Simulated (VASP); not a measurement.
PbO:

```
Pb O
1.0
     0.00000    2.79878    2.79878
     2.79878    0.00000    2.79878
     2.79878    2.79878    0.00000
Pb O
1 1
Direct
  0.00000 0.00000 0.00000
  0.25000 0.25000 0.25000
```

Base run:

| Quantity | Value |
| --- | --- |
| Program | VASP 6.6.1 |
| Functional | PBE |
| Potentials or basis | VASP PAW PBE potentials, release 64 (Pb_d, O) |
| Cutoff | 600 eV |
| k mesh | 8 × 8 × 8 |
| Occupations | gaussian, width 0.01 eV |
| Spin | no spin polarisation |

Its results: band gap on the k mesh 0.43 eV, indirect (least direct gap 0.61 eV); pressure 2.3 GPa.

Problem. The run is repeated on the same cell with these changes: k mesh from 8 × 8 × 8 to 2 × 2 × 2. What comes out?

Solution. Band gap on the k mesh 0.66 eV, direct; pressure 3.5 GPa.

Caveats: some runs use coarse meshes; spin-orbit coupling is left out, which moves the levels of the heavy elements.

A k mesh can miss the band edges.

Of two timed runs behind this (PBE single point; inputs of 2 atoms), the shorter took 13 s of wall time and the longer 30 s, on one MPI rank of Intel Xeon Platinum 8375C (Ice Lake). Launch command: `mpirun -np 1 vasp_std > vasp.out`. The hosts were shared, so the times are rough.
